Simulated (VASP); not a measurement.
# YLu2O4 (P4/mmm) in VASP: relaxation of cell and atoms with PBE

Aim: the relaxation of cell and atoms of YLu2O4 with PBE.

Everything below comes from runs of VASP 6.6.1. Logs are shortened: lines on timing, memory, paths and dates and some standing lists are left out, and cuts for length are marked.

## Step 1: The cell of the first run

It takes space group P4/mmm (No. 123, tetragonal). The conventional cell has a = 3.949 Å, b = 3.949 Å, c = 6.628 Å, α = 90.00°, β = 90.00°, γ = 90.00°. Within 2.6 Å of Y (site symmetry 4/mmm) lie 4 O at 1.97 Å. Lu (site symmetry 4mm) has 2 O at 1.41 to 1.90 Å within 2.0 Å. O (site symmetry 4/mmm) has 2 Lu at 1.41 Å within 1.9 Å. Within 2.5 Å of O (site symmetry 4/mmm) lie 2 Lu at 1.90 Å and 4 O at 1.97 Å. O (site symmetry mmm) has 2 Y at 1.97 Å and 2 O at 1.97 Å within 2.6 Å.

The cell was generated, and may not be a known phase.

## Step 2: Relaxation of cell and atoms, PBE

File INCAR:

```
ALGO     = All            # electronic algorithm
EDIFF    = 1E-7           # SCF threshold, eV
EDIFFG   = -0.08          # ionic threshold
ENCUT    = 800            # plane-wave cutoff, eV
GGA      = PE             # functional
GGA_COMPAT= False        
IBRION   = 2              # ionic algorithm
ISEARCH  = 1            
ISIF     = 3              # what is computed and relaxed
ISMEAR   = 0              # smearing method
KPAR     = 4            
LASPH    = True           # aspherical terms in the spheres
LCHARG   = False          # write CHGCAR
LREAL    = False          # projectors in reciprocal space
LWAVE    = False          # write WAVECAR
NELM     = 300            # most SCF steps
NELMIN   = 4            
NSW      = 36             # ionic steps
PREC     = Accurate       # precision mode
SIGMA    = 0.2            # smearing width, eV
```

File KPOINTS:

```
k-points
0
Gamma
  4 4 3
```

File POSCAR:

```
YLu2O4
1.0
    3.9491908600      0.0000000000      0.0000000000
    0.0000000000      3.9491908600      0.0000000000
    0.0000000000      0.0000000000      6.6279298300
Y Lu O
1 2 4
Direct
    0.0000000000      0.0000000000      0.0000000000
    0.5000000000      0.5000000000      0.2867431200
    0.5000000000      0.5000000000      0.7132568800
    0.5000000000      0.5000000000      0.5000000000
    0.5000000000      0.5000000000      0.0000000000
    0.0000000000      0.5000000000      0.0000000000
    0.5000000000      0.0000000000      0.0000000000
```

Potentials or basis: VASP PAW PBE potentials, release 64 (Y_sv, Lu, O).

Run with:

```sh
cat potpaw_PBE.64/Y_sv/POTCAR potpaw_PBE.64/Lu/POTCAR potpaw_PBE.64/O/POTCAR > POTCAR
mpirun -np 4 vasp_std > vasp.out
```

OUTCAR:

```text
EDIFF = 1E-7
   EDIFFG = -0.08
   ENCUT = 800
   GGA = PE
   IBRION = 2
   ISIF = 3
   ISMEAR = 0
   LASPH = True
   LREAL = False
   NELM = 300
   NELMIN = 4
   NSW = 36
   PREC = Accurate

 ion  position               nearest neighbor table
   1  0.000  0.000  0.000-   6 1.97   7 1.97   6 1.97   7 1.97   5 2.79   5 2.79   5 2.79   5 2.79
                             2 3.38   2 3.38   3 3.38   2 3.38   3 3.38   2 3.38   3 3.38   3 3.38
   2  0.500  0.500  0.287-   4 1.41   5 1.90   6 2.74   7 2.74   7 2.74   6 2.74   3 2.83   1 3.38
                             1 3.38   1 3.38   1 3.38   3 3.80
   3  0.500  0.500  0.713-   4 1.41   5 1.90   6 2.74   7 2.74   7 2.74   6 2.74   2 2.83   1 3.38
                             1 3.38   1 3.38   1 3.38   2 3.80
   4  0.500  0.500  0.500-   2 1.41   3 1.41
   5  0.500  0.500  0.000-   2 1.90   3 1.90   1 2.79   1 2.79   1 2.79   1 2.79
   6  0.000  0.500  0.000-   1 1.97   1 1.97   3 2.74   2 2.74   2 2.74   3 2.74
   7  0.500  0.000  0.000-   1 1.97   1 1.97   3 2.74   2 2.74   3 2.74   2 2.74

 -----------------------------------------------------------------------------
|                                                                             |
|           W    W    AA    RRRRR   N    N  II  N    N   GGGG   !!!           |
|           W    W   A  A   R    R  NN   N  II  NN   N  G    G  !!!           |
|           W    W  A    A  R    R  N N  N  II  N N  N  G       !!!           |
|           W WW W  AAAAAA  RRRRR   N  N N  II  N  N N  G  GGG   !            |
|           WW  WW  A    A  R   R   N   NN  II  N   NN  G    G                |
|           W    W  A    A  R    R  N    N  II  N    N   GGGG   !!!           |
|                                                                             |
|     The distance between some ions is very small. Please check the          |
|     nearest-neighbor list in the OUTCAR file.                               |
|     I HOPE YOU KNOW WHAT YOU ARE DOING!                                     |
|                                                                             |
 -----------------------------------------------------------------------------

  LATTYP: Found a simple tetragonal cell.
 ALAT       =     3.9491908600
 C/A-ratio  =     1.6783007115

  Lattice vectors:

 A1 = (   3.9491908600,   0.0000000000,   0.0000000000)
 A2 = (   0.0000000000,   3.9491908600,   0.0000000000)
 A3 = (   0.0000000000,   0.0000000000,   6.6279298300)

Analysis of symmetry for initial positions (statically):
=====================================================================
 Subroutine PRICEL returns:
 Original cell was already a primitive cell.

 Routine SETGRP: Setting up the symmetry group for a
 simple tetragonal supercell.

 Subroutine GETGRP returns: Found 16 space group operations
 (whereof 16 operations were pure point group operations)
 out of a pool of 16 trial point group operations.

The static configuration has the point symmetry D_4h.

Analysis of symmetry for dynamics (positions and initial velocities):
=====================================================================
 Subroutine PRICEL returns:
 Original cell was already a primitive cell.

 Routine SETGRP: Setting up the symmetry group for a
 simple tetragonal supercell.

 Subroutine GETGRP returns: Found 16 space group operations
 (whereof 16 operations were pure point group operations)
 out of a pool of 16 trial point group operations.

The dynamic configuration has the point symmetry D_4h.

 Subroutine INISYM returns: Found 16 space group operations
 (whereof 16 operations are pure point group operations),
 and found     1 'primitive' translations

----------------------------------------------------------------------------------------

                                     Primitive cell

  volume of cell :     103.3699

  direct lattice vectors                    reciprocal lattice vectors
     3.949190860  0.000000000  0.000000000     0.253216427  0.000000000  0.000000000
     0.000000000  3.949190860  0.000000000     0.000000000  0.253216427  0.000000000
     0.000000000  0.000000000  6.627929830     0.000000000  0.000000000  0.150876673

  length of vectors
     3.949190860  3.949190860  6.627929830     0.253216427  0.253216427  0.150876673

  position of ions in fractional coordinates (direct lattice)
     0.000000000  0.000000000  0.000000000
     0.500000000  0.500000000  0.286743120
     0.500000000  0.500000000  0.713256880
     0.500000000  0.500000000  0.500000000
     0.500000000  0.500000000  0.000000000
     0.000000000  0.500000000  0.000000000
     0.500000000  0.000000000  0.000000000

  ion indices of the primitive-cell ions
   primitive index   ion index
                 1           1
                 2           2
                 3           3
                 4           4
                 5           5
                 6           6
                 7           7

----------------------------------------------------------------------------------------

 KPOINTS: k-points

Automatic generation of k-mesh.
 Grid dimensions read from file:
 generate k-points for:    4    4    3

 Generating k-lattice:

  Cartesian coordinates                     Fractional coordinates (reciprocal lattice)
     0.063304107  0.000000000  0.000000000     0.250000000  0.000000000  0.000000000
     0.000000000  0.063304107  0.000000000     0.000000000  0.250000000  0.000000000
     0.000000000  0.000000000  0.050292224     0.000000000  0.000000000  0.333333333

  Length of vectors
     0.063304107  0.063304107  0.050292224

  Shift w.r.t. Gamma in fractional coordinates (k-lattice)
     0.000000000  0.000000000  0.000000000

 Subroutine IBZKPT returns following result:
 ===========================================

 Found     12 irreducible k-points:

 Following reciprocal coordinates:
            Coordinates               Weight
  0.000000  0.000000  0.000000      1.000000
  0.250000  0.000000  0.000000      4.000000
  0.500000  0.000000  0.000000      2.000000
  0.250000  0.250000  0.000000      4.000000
  0.500000  0.250000  0.000000      4.000000
  0.500000  0.500000  0.000000      1.000000
  0.000000  0.000000  0.333333      2.000000
  0.250000  0.000000  0.333333      8.000000
  0.500000  0.000000  0.333333      4.000000
  0.250000  0.250000  0.333333      8.000000
  0.500000  0.250000  0.333333      8.000000
  0.500000  0.500000  0.333333      2.000000
   k-points           NKPTS =     12   k-points in BZ     NKDIM =     12   number of bands    NBANDS=     51
   number of dos      NEDOS =    301   number of ions     NIONS =      7
   total plane-waves  NPLWV =  82944
   dimension x,y,z NGX =    36 NGY =   36 NGZ =   64
   dimension x,y,z NGXF=    72 NGYF=   72 NGZF=  128
   ions per type =               1   2   4
   NGX,Y,Z   is equivalent  to a cutoff of  15.15, 15.15, 16.05 a.u.
   NGXF,Y,Z  is equivalent  to a cutoff of  30.31, 30.31, 32.11 a.u.
 SYSTEM =  unknown system
   PREC   = accura    normal or accurate (medium, high low for compatibility)
   ISTART =      0    job   : 0-new  1-cont  2-samecut
   ICHARG =      2    charge: 1-file 2-atom 10-const
   ISPIN  =      1    spin polarized calculation?
   LNONCOLLINEAR =      F non collinear calculations
   LSORBIT =      F    spin-orbit coupling
   LASPH  =      T    aspherical Exc in radial PAW
   ENCUT  =  800.0 eV  58.80 Ry    7.67 a.u.   9.11  9.11 15.29*2*pi/ulx,y,z
   NELM   =    300;   NELMIN=  4; NELMDL= -5     # of ELM steps
   EDIFF  = 0.1E-06   stopping-criterion for ELM
   LREAL  =      F    real-space projection
   EDIFFG = -.8E-01   stopping-criterion for IOM
   NSW    =     36    number of steps for IOM
   IBRION =      2    ionic relax: 0-MD 1-quasi-New 2-CG
   NFREE  =      1    steps in history (QN), initial steepest desc. (CG)
   ISIF   =      3    stress and relaxation
   ISYM   =      2    0-nonsym 1-usesym 2-fastsym
   POTIM  = 0.5000    time-step for ionic-motion
   TEBEG  =    0.0;   TEEND  =   0.0 temperature during run
   PSTRESS=    0.0 pullay stress
   NELECT =      85.0000    total number of electrons
   NUPDOWN=      -1.0000    fix difference up-down
   EMIN   =  10.00;   EMAX   =-10.00  energy-range for DOS
   EFERMI =   0.00;   METHOD = LEGACY
   ISMEAR =     0;   SIGMA  =   0.20  broadening in eV -4-tet -1-fermi 0-gaus
   EFERMI_NEDOS =   21; number of points for ismear=-14 and -15
   IALGO  =     58    algorithm
   IMIX   =      4    mixing-type and parameters
     AMIX     =   0.40;   BMIX     =  1.00
     AMIX_MAG =   1.60;   BMIX_MAG =  1.00
  volume/ion in A,a.u.               =      14.77        99.65
  Fermi-wavevector in a.u.,A,eV,Ry     =   1.533733  2.898335 32.005486  2.352337
  Thomas-Fermi vector in A             =   2.640759
   LORBIT       =      0    0 simple, 1 ext, 2 COOP (PROOUT), +10 PAW based schemes
   GGA     = PE    functional components
   LHFCALC =     F    Hartree Fock is set to
   AEXX    =    0.0000 exact exchange contribution
   IVDW    =     0    specifies the selected vdW correction
   LEPSILON=     F    determine dielectric tensor
   LRPA    =     F    only Hartree local field effects (RPA)
 conjugate gradient relaxation of ions
 non-spin polarized calculation
 Gauss-broadening in eV      SIGMA  =   0.20
  energy-cutoff  :      800.00
  volume of cell :      103.37
 maximum number of plane-waves:      5334
   NGX = 19   NGY = 19   NGZ = 31

--------------------------------------- Ionic step        1  -------------------------------------------

 number of electron      85.0000023 magnetization

 Free energy of the ion-electron system (eV)
  ---------------------------------------------------
  ext. energy  EPLUGINS =         0.00000000
  ---------------------------------------------------
  free energy    TOTEN  =       -18.56858022 eV

  energy without entropy =      -18.47153873  energy(sigma->0) =      -18.52005948

------------------------ aborting loop because EDIFF is reached ----------------------------------------

  FORCE on cell =-STRESS in cart. coord.  units (eV):
  Direction    XX          YY          ZZ          XY          YZ          ZX
  --------------------------------------------------------------------------------------
  -------------------------------------------------------------------------------------
  Total       36.0042759     36.0042759    197.8428554      0.0000000      0.0000000      0.0000000
  in kB      558.0466625    558.0466625   3066.4564804      0.0000000      0.0000000      0.0000000
  external PRESSURE =    1394.1832685 kB  Pullay stress =       0.0000000 kB
[... 2072 lines left out ...]
     50       7.6829      0.00000
     51       7.8977      0.00000

[... ionic steps 4 to 21 ...]

--------------------------------------- Ionic step       22  -------------------------------------------

 number of electron      85.0000044 magnetization

------------------------ aborting loop because EDIFF is reached ----------------------------------------
[... 77 lines left out ...]
--------------------------------------- Ionic step       24  -------------------------------------------

 number of electron      85.0000049 magnetization

 Free energy of the ion-electron system (eV)
  ---------------------------------------------------
  ext. energy  EPLUGINS =         0.00000000
  ---------------------------------------------------
  free energy    TOTEN  =       -46.90478655 eV

  energy without entropy =      -46.82842039  energy(sigma->0) =      -46.86660347

 E-fermi :   1.1399     XC(G=0):  -8.3974

 val. band max:        1.1113679942   @ k =   0.5000   0.2500   0.3333
 cond. band min:       1.1563176387   @ k =   0.5000   0.0000   0.3333
 fundamental gap:      0.0449496445
 Fermi energy:         1.1398901962
[... 680 lines left out ...]
  FREE ENERGIE OF THE ION-ELECTRON SYSTEM (eV)
  ---------------------------------------------------
  free  energy   TOTEN  =       -46.9047865536 eV

  energy  without entropy=      -46.8284222827  energy(sigma->0) =      -46.86660442

 reached required accuracy - stopping structural energy minimisation
```

Wall time 53 min (4 MPI ranks of Intel Xeon Platinum 8488C (Sapphire Rapids), shared host); peak memory 0.48 GiB.

Results:

```yaml
Free_energy: -46.9048 eV
Relaxed_volume: 24.40 Å³/atom
Relaxed_cell: a = 4.576 Å, b = 4.576 Å, c = 8.154 Å, α = 90.00°, β = 90.00°, γ = 90.00°
Space_group_after_relaxing_to_0.1_Å: P4/mmm (No. 123)
Pressure_after_relaxing: 0.0 GPa
Largest_force_after_relaxing: 0.017 eV/Å
Band_gap_on_the_k_mesh: zero (an odd number of electrons rules out a gap without spin polarisation)
```

Forces in eV/Å, atoms in the order of the input:
```
Y    0.000  0.000  0.000
Lu   0.000  0.000 -0.017
Lu   0.000  0.000  0.017
O    0.000  0.000  0.000
O    0.000  0.000  0.000
O    0.000  0.000  0.000
O    0.000  0.000  0.000
```

Final structure:
```
CELL_PARAMETERS angstrom
4.57643 0.00000 0.00000
0.00000 4.57643 0.00000
0.00000 0.00000 8.15366
ATOMIC_POSITIONS crystal
Y 0.00000 0.00000 0.00000
Lu 0.50000 0.50000 0.75154
Lu 0.50000 0.50000 0.24846
O 0.50000 0.50000 0.50000
O 0.50000 0.50000 0.00000
O 0.00000 0.50000 0.00000
O 0.50000 0.00000 0.00000
```

Caveat: the k points lie up to 0.34 Å⁻¹ apart in the final cell, too coarse for converged energies and pressures of a metal; the volume moved by over 15 % at a fixed basis, so the end points are rough; spin-orbit coupling is left out, which moves the levels of the heavy elements; an odd number of electrons without spin polarisation forces a metal; a magnetic or distorted state may lie lower.

The gap in the log of VASP goes by the Fermi energy; the results here count the filled bands.